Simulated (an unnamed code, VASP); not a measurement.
**Two plane-wave programs on Cd4InO**

The input INCAR:

```
SYSTEM = Cd4InO
PREC = Accurate ; ENCUT = 600
EDIFF = 1E-6 ; ISMEAR = 0
SIGMA = 0.1 ; LREAL = .False.
LASPH = .True. ; NELM = 80
ALGO = Normal ; ISIF = 3
LWAVE = .False. ; LCHARG = .False.
GGA = PE ; IBRION = 2
NSW = 90 ; EDIFFG = -0.04
```

KPOINTS

```
Automatic mesh
0
Gamma
  6 6 2
  0 0 0
```

The input POSCAR:

```
Cd4InO
1.0
    3.9805395000      0.0000000000      0.0000000000
   -1.9902697500      3.4472483200      0.0000000000
    0.0000000000      0.0000000000      8.0916966800
Cd In O
4 1 1
Direct
    0.3333333300      0.6666666700      0.7595900300
    0.3333333300      0.6666666700      0.2404099700
    0.6666666700      0.3333333300      0.7595900300
    0.6666666700      0.3333333300      0.2404099700
    0.0000000000      0.0000000000      0.5000000000
    0.0000000000      0.0000000000      0.0000000000
```

Input for the unnamed code:

```yaml
crystal:
  lattice:
    - [3.9805395, 0.0, 0.0]
    - [-1.99026975, 3.44724832, 0.0]
    - [0.0, 0.0, 8.09169668]
  atoms:
    - { symbol: Cd, position: [0.33333333, 0.66666667, 0.75959003] }
    - { symbol: Cd, position: [0.33333333, 0.66666667, 0.24040997] }
    - { symbol: Cd, position: [0.66666667, 0.33333333, 0.75959003] }
    - { symbol: Cd, position: [0.66666667, 0.33333333, 0.24040997] }
    - { symbol: In, position: [0.0, 0.0, 0.5] }
    - { symbol: O, position: [0.0, 0.0, 0.0] }
basis:
  ecutwfc: 420
kpoints:
  mp_grid: { grid: [6, 6, 2] }
hamiltonian:
  xc: pbe
scf:
  occupations: { method: gaussian, width: 0.1 }
  lower_state_search: "off"
output:
  forces: true
  stress: true
  eigenvalues: true
relax:
  adjacent_minimum: "off"
  f_tol: 0.04
  max_steps: 70
  cell: { stress_tol: 0.4 }
```

Change from the starting cell: species swapped into the TiCrB4 type (P6/mmm, No. 191).

Alike in both runs: task relaxation of cell and atoms; functional PBE; k mesh 6 × 6 × 2; occupations gaussian, width 0.1 eV; no spin polarisation.

```csv
,VASP,unnamed code
version,VASP 6.6.1,unnamed code
potentials or method,"VASP PAW PBE potentials, release 64 (Cd, In_d, O), cutoff 600 eV","scalar-relativistic, plane waves, PAW"
valence electrons in the cell,67,99
```

The unnamed code gave:

- gap on the k mesh at the Fermi level, each at its own relaxed structure (eV): none
- relaxed volume (Å³/atom): 22.52
- relaxed length of the cell vector where the two differ most in proportion (Å): 6.733

Task: What did VASP give for the same quantities?

Result: gap on the k mesh at the Fermi level, each at its own relaxed structure (eV): none; relaxed volume (Å³/atom): 22.35; relaxed length of the cell vector where the two differ most in proportion (Å): 6.684.

A gap of «none» marks a metal or a gap that the smearing closes. VASP's potentials hold 67 valence electrons a cell and the unnamed code's 99, so a difference there can come from the potentials and not from the codes.

The k mesh is coarse, so the values compare programs but aren't converged. Noted on VASP's run: the volume moved by over 15 %.

How long it took:

- unnamed code: 86 s of wall time on 1 thread of an Intel Xeon at 2.7 GHz, started by `dft run input.yaml --threads 1 --pin off --max-ram 2560MiB --backend cpu --events-out ev --progress --plain --runs-dir out`.

Each time is that of a single run on a shared host, so it is rough. The unnamed code's time covers its whole relaxation, of 13 steps. The unnamed code was a development build. These times show the scale of the cost.
